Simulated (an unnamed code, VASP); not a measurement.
# Two plane-wave programs on Br

INCAR

```
SYSTEM = Br
  ALGO = Fast
  EDIFF = 1E-6
  ENCUT = 520
  GGA = PE
  ISIF = 2
  ISMEAR = 0
  IVDW = 12
  LASPH = .True.
  LCHARG = .False.
  LREAL = .False.
  LWAVE = .False.
  NBANDS = 10
  NELM = 60
  PREC = Accurate
  SIGMA = 0.15
```

Contents of KPOINTS:

```
k-points
0
Gamma
  22 22 22
  0 0 0
```

POSCAR

```
Br
1.0
   -1.4927500000      1.4927500000      3.3826500000
    1.4927500000     -1.4927500000      3.3826500000
    1.4927500000      1.4927500000     -3.3826500000
Br
1
Direct
    0.0000000000      0.0000000000      0.0000000000
```

Input for the unnamed code:

```yaml
crystal:
  lattice:
    - [-1.49275, 1.49275, 3.38265]
    - [1.49275, -1.49275, 3.38265]
    - [1.49275, 1.49275, -3.38265]
  atoms:
    - { symbol: Br, position: [0.0, 0.0, 0.0] }
basis:
  ecutwfc: 420
kpoints:
  mp_grid: { grid: [22, 22, 22] }
hamiltonian:
  xc: pbe
  dispersion: d3bj
scf:
  occupations: { method: gaussian, width: 0.15 }
output:
  forces: true
  stress: true
  eigenvalues: true
```

Alike in both runs: task single point; functional PBE; dispersion D3(BJ); k mesh 22 × 22 × 22; occupations gaussian, width 0.15 eV; no spin polarisation.

```csv
,VASP,unnamed code
version,VASP 6.6.1,unnamed code
potentials or method,"VASP PAW PBE potentials, release 64 (Br)","scalar-relativistic, plane waves, PAW"
plane-wave cutoff (eV),520,420
valence electrons in the cell,7,7
```

|  | VASP | unnamed code | unnamed code less VASP |
| --- | --- | --- | --- |
| gap on the k mesh at the Fermi level (eV) | none | none | - |
| pressure (GPa) | -3.5 | -3.6 | -0.01 |
| traceless stress, the component that is largest in VASP (GPa) | 4.53 | 4.54 | +0.005 |

A gap of «none» marks a metal or a gap that the smearing closes.

How long it took:

|  | unnamed code | VASP |
| --- | --- | --- |
| wall time | 6.1 s | not given |
| run on | 1 thread | 1 core |
| processor | Intel Xeon 6975P-C (Granite Rapids) | virtual AMD Turin |
| launch command | `dft run input.yaml --threads 1 --pin off --max-ram 2048MiB --backend cpu --events-out ev --progress --plain --runs-dir out` | `mpirun -np 1 vasp_std > vasp.out` |

Each run was timed once on a host shared with other jobs, which can slow it. A run may also have computed things that aren't shown. The unnamed code was a development build.
